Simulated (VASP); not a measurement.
## Si2Mo: single point with LDA

The system is Si2Mo.

```
Si Mo
1.0
    -1.58708    1.58708    3.88876
     1.58708   -1.58708    3.88876
     1.58708    1.58708   -3.88876
Si Mo
2 1
Direct
  0.33523 0.33523 0.00000
  0.66477 0.66477 0.00000
  0.00000 0.00000 0.00000
```

| Property | Result |
| --- | --- |
| Program | VASP 6.6.1 |
| Task | single point |
| Functional | LDA |
| Potentials or basis | VASP PAW LDA potentials, release 64 (Si, Mo_sv) |
| Cutoff | 520 eV |
| k mesh | 18 × 18 × 18 |
| Occupations | gaussian, width 0.1 eV |
| Spin | no spin polarisation |
| Dipole correction | no |
| k mesh for the DOS | 27 × 27 × 27 |
| Occupations for the DOS | tetrahedron |
| Further INCAR settings | ALGO = Normal; EDIFF = 1e-07; NBANDS = 18 |

| Property | Result |
| --- | --- |
| Valence electrons inside the program's atomic spheres | Si 1.65; Mo 12.78 |

Levels at points of the mesh, in eV from the Fermi level:
```csv
k point,band 7,band 8,band 9,band 10,band 11,band 12,band 13,band 14,band 15,band 16
"(0.00, 0.00, 0.00)",-3.35,-3.20,-2.67,-2.67,0.39,3.19,3.30,3.59,3.59,4.21
```

It took 9.7 min on 1 thread of Intel(R) Xeon(R) 6975P-C (Granite Rapids), with other jobs on the host, peak memory 1 GiB.
